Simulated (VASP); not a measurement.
# H24C7SO7 in VASP: a series of runs, part 3 of 3

VASP 6.6.1.

## 5. Single point, PBE+D3(BJ)

Input file INCAR:

```
PREC     = Accurate       # precision mode
ENCUT    = 520            # plane-wave cutoff, eV
EDIFF    = 1E-6           # SCF threshold, eV
ISMEAR   = -1             # smearing method
SIGMA    = 0.05           # smearing width, eV
LREAL    = Auto         
LASPH    = T              # aspherical terms in the spheres
NELM     = 60             # most SCF steps
ALGO     = Normal         # electronic algorithm
ISIF     = 2              # what is computed and relaxed
LWAVE    = F              # write WAVECAR
LCHARG   = F              # write CHGCAR
GGA      = PE             # functional
IVDW     = 12             # dispersion correction
NBANDS   = 75             # bands
```

Input file KPOINTS:

```
regular mesh
0
Gamma
  1 1 1
```

Input file POSCAR:

```
H24C7SO7
1.0
    8.5748860000      0.0000000000      0.0000000000
    0.0000000000      8.5748860000      0.0000000000
    0.0000000000      0.0000000000      8.5748860000
O C S H
7 7 1 24
Direct
    0.2700560684      1.0875713100      0.2942779647
    0.9418317631      0.6055823949      0.9652373221
    0.8438013053      0.4509331086      0.4880647976
    0.3256603062      0.6674257827      0.9682227845
    0.4879481780      0.4910619220      0.1956527469
    0.7516484767      0.6281482926      0.2071397801
    0.1282466029      0.3605762222      1.0636876105
    0.3245757436      1.0012844486      0.3837018941
    0.9396859620      0.7426221177      0.8738891689
    1.0029521092      0.4179064305      0.5016043362
    0.3891247067      0.8162907355      0.9853542076
    0.4322856304      0.4502917007      0.3522379190
    0.7955324421      0.7723484604      0.2738462062
    0.0580998978      0.2285278195      0.9869985444
    0.3764131675      0.8657724429      0.4951086230
    0.8299119079      0.7340855610      0.8003838185
    1.0503929732      0.5794945845      0.9827186041
    0.9237907070      0.8538539171      0.9391495117
    1.0369467303      0.7367328265      0.7877305891
    1.0649587645      0.5283102306      0.5258962043
    0.8127571609      0.4338599953      0.3789787993
    1.0208532218      0.3340802432      0.5966260076
    1.0556991661      0.3594916597      0.3933813231
    0.4756331454      0.8311480759      0.8887231854
    0.3730895081      0.5988651044      1.0557108281
    0.2988844400      0.9066009741      0.9843162930
    0.4580702297      0.8353347205      1.0952915292
    0.3201208739      0.3918419440      0.3365059314
    0.5887308589      0.5482521867      0.2085275536
    0.5144908049      0.3771245472      0.4152358410
    0.4110491965      0.5566954476      0.4187694157
    0.7988677634      0.7602083573      0.4002852050
    0.8160574963      0.6089293782      0.1082813229
    0.9091666058      0.8034159288      0.2306036488
    0.7180736863      0.8688278771      0.2361780670
   -0.0643856956      0.2676770280      0.9636396332
    0.2382655583      0.3493807381      1.0369234063
    0.1134942202      0.2036178673      0.8755568296
    0.0482688633      0.1175875691      1.0533667736
```

Command:

```console
cat potpaw_PBE.64/O/POTCAR potpaw_PBE.64/C/POTCAR potpaw_PBE.64/S/POTCAR potpaw_PBE.64/H/POTCAR > POTCAR
mpirun -np 1 vasp_gam > vasp.out
```

Wall time 55 s (1 thread of Intel Xeon Platinum 8488C (Sapphire Rapids), shared host); peak memory 0.56 GiB.

The run converged. Its results:

* Free energy: -203.1825 eV
* Pressure: -0.3 GPa
* Largest force: 2.480 eV/Å
* Band gap on the k mesh: 3.55 eV
* Dispersion energy per atom: -0.030 eV

Forces in eV/Å, atoms in the order of the input:
```
O   -0.121  1.133 -0.710
O   -0.229  0.111  0.360
O   -1.248 -0.263 -0.757
O   -0.088 -1.856  1.642
O   -0.751 -0.459  0.673
O    0.338 -0.668 -0.883
O    0.656 -0.866 -0.187
C   -0.098 -1.658  0.766
C   -1.493  0.080 -1.916
C    1.292 -0.626 -0.835
C    1.508  0.653 -0.030
C   -0.205  0.547 -1.201
C   -0.318  0.400 -0.266
C   -1.794  0.488 -0.075
S    0.203  0.511  0.004
H    0.711  0.107  0.416
H    0.461 -0.493  0.446
H    0.686 -0.338 -0.011
H   -0.181  0.586  0.593
H    0.300 -0.241  0.011
H    0.070  0.418  0.490
H    0.131  0.070  0.301
H   -0.518  0.742  0.850
H   -0.373  0.532  0.235
H   -0.480  0.722 -1.052
H   -0.129  0.154 -0.269
H   -0.409 -0.351 -0.349
H    0.000 -0.184  0.064
H    0.086  0.099 -0.166
H    0.293 -0.287  0.088
H   -0.016  0.224  0.268
H   -0.080  0.093  0.236
H   -0.217  0.198  0.694
H    0.912  0.204 -0.018
H   -0.168 -0.188  0.269
H    0.527 -0.361 -0.073
H    0.109  0.382  0.448
H    0.200 -0.036 -0.341
H    0.433  0.421  0.286
```

Stress tensor (GPa, compression positive):
```
 0.24  0.47  0.43
 0.47 -0.13 -0.45
 0.43 -0.45 -0.91
```

Levels at points of the mesh, in eV from the valence-band top:
```tsv
k point	band 46	band 47	band 48	band 49	band 50	band 51	band 52	band 53	band 54	band 55
(0.00, 0.00, 0.00)	-0.73	-0.68	-0.32	-0.09	0.00	3.55	3.77	4.41	5.36	5.75
```

Caveat: the k points lie up to 0.73 Å⁻¹ apart.

## 6. Single point, PBE+D3(BJ)

Input file INCAR:

```
SYSTEM = H24C7SO7
  ALGO = Normal
  EDIFF = 1E-6
  ENCUT = 520
  GGA = PE
  ISIF = 2
  ISMEAR = -1
  IVDW = 12
  LASPH = .True.
  LCHARG = .True.
  LELF = .True.
  LREAL = Auto
  LVHAR = .True.
  LWAVE = .False.
  NBANDS = 75
  NELM = 100
  PREC = Accurate
  SIGMA = 0.05
```

Input file KPOINTS:

```
k-points
0
Gamma
  1 1 1
  0 0 0
```

Input file POSCAR:

```
H24C7SO7
1.0
    8.5748860000      0.0000000000      0.0000000000
    0.0000000000      8.5748860000      0.0000000000
    0.0000000000      0.0000000000      8.5748860000
O C S H
7 7 1 24
Direct
    0.2665458176      1.0712795482      0.2812748764
    0.9648641393      0.5970924861      0.9501117566
    0.8412123496      0.4528923183      0.4545949649
    0.3065580114      0.6695016120      0.9942406231
    0.4548981759      0.4885079522      0.1979618155
    0.7785176386      0.6364282860      0.1890520760
    0.1609117602      0.3624304743      1.0665564533
    0.3059632513      0.9899956687      0.3830721481
    0.9229393837      0.7437183421      0.8771895043
    1.0006080547      0.3990490369      0.4834233365
    0.4060112286      0.8052701809      0.9773541013
    0.4215099769      0.4600760873      0.3544303679
    0.8228680824      0.7736662622      0.2744176424
    0.0776336852      0.2392684871      0.9952318900
    0.3541038330      0.8782624049      0.5199252795
    0.8012584657      0.7359398131      0.8444193894
    1.0764108118      0.6044628465      0.9725843586
    0.9135631657      0.8307165833      0.9691440796
    0.9870451922      0.7750423737      0.7734796708
    1.0829065249      0.4944438911      0.4515745166
    0.8476847389      0.5498382136      0.4019062178
    1.0068705287      0.3633750933      0.6088360825
    1.0238853321      0.2932517120      0.4226994971
    0.4975809591      0.7888384755      0.8899826773
    0.3496606252      0.5959029659      1.0802709214
    0.3282375999      0.9062394532      0.9602460021
    0.4674347857      0.8353463824      1.0835129470
    0.3696958770      0.3405876183      0.3568327322
    0.5618033872      0.5292198637      0.1930171433
    0.5313889887      0.4644026754      0.4218481738
    0.3310131470      0.5383278565      0.4026409214
    0.8077425169      0.7468204242      0.3988507836
    0.8504719480      0.6107719683      0.1049809875
    0.9442108035      0.8145997509      0.2469653824
    0.7514152375      0.8730028597      0.2437700046
   -0.0302744550      0.2243061890      1.0613552180
    0.2634670595      0.3182199740      1.0825799900
    0.0557558433      0.2548605311      0.8665188085
    0.1352554425      0.1260891398      1.0038734043
```

Potentials or basis: VASP PAW PBE potentials, release 64 (O, C, S, H).

Command:

```console
cat potpaw_PBE.64/O/POTCAR potpaw_PBE.64/C/POTCAR potpaw_PBE.64/S/POTCAR potpaw_PBE.64/H/POTCAR > POTCAR
mpirun -np 1 vasp_gam > vasp.out
```

It took 66 s on 1 thread of Intel Xeon Platinum 8488C (Sapphire Rapids), shared host; peak memory 0.53 GiB.

Results (log left out):

```yaml
Free_energy: -202.8437 eV
Pressure: 0.2 GPa
Largest_force: 1.936 eV/Å
Band_gap_on_the_k_mesh: 3.49 eV
Dispersion_energy_per_atom: -0.030 eV
```

Forces on the atoms (eV/Å):
```
O   -0.140  0.562 -0.638
O   -0.077  0.535 -0.750
O    0.521 -1.571  1.004
O    0.579 -0.231  0.804
O    0.643  0.646 -1.360
O   -1.151  0.439  1.068
O    0.452 -0.245 -0.087
C    0.255 -0.990  1.063
C   -1.092 -0.609  0.976
C   -1.037  1.140  1.154
C   -0.982 -0.448  0.559
C   -0.499 -1.205  1.166
C    0.758 -0.288 -0.639
C   -0.812 -0.523 -0.681
S   -0.097  0.343 -0.365
H   -0.532 -0.479 -0.468
H    0.468 -0.220  0.141
H    0.754  0.820 -0.041
H    0.721  0.139 -0.160
H   -0.065 -0.645  0.307
H    0.042  0.672 -0.901
H    0.224  0.642 -0.328
H    0.254 -0.753 -1.120
H   -0.170  0.097 -0.511
H   -0.242  0.985 -1.145
H    0.241 -0.076 -0.636
H    0.334 -0.176  0.770
H    0.282  0.370  0.466
H    0.124  0.129 -0.277
H   -0.384 -0.095  0.229
H    0.294  0.181 -0.068
H    0.162  0.408  0.120
H    0.896 -0.113 -0.735
H   -0.358 -0.574  0.344
H   -0.690  0.417 -0.059
H   -0.512  0.085 -0.307
H    0.450  0.501  0.183
H   -0.070  0.337  0.758
H    0.455 -0.208  0.164
```

Stress tensor (GPa, compression positive):
```
-0.18 -0.30  0.05
-0.30 -0.06 -0.06
 0.05 -0.06  0.77
```

Levels at points of the mesh, in eV from the valence-band top:
| k point | band 48 | band 49 | band 50 | band 51 | band 52 | band 53 |
| --- | --- | --- | --- | --- | --- | --- |
| (0.00, 0.00, 0.00) | -0.39 | -0.15 | 0.00 | 3.49 | 3.53 | 4.20 |

Caveat: the k points lie up to 0.73 Å⁻¹ apart.
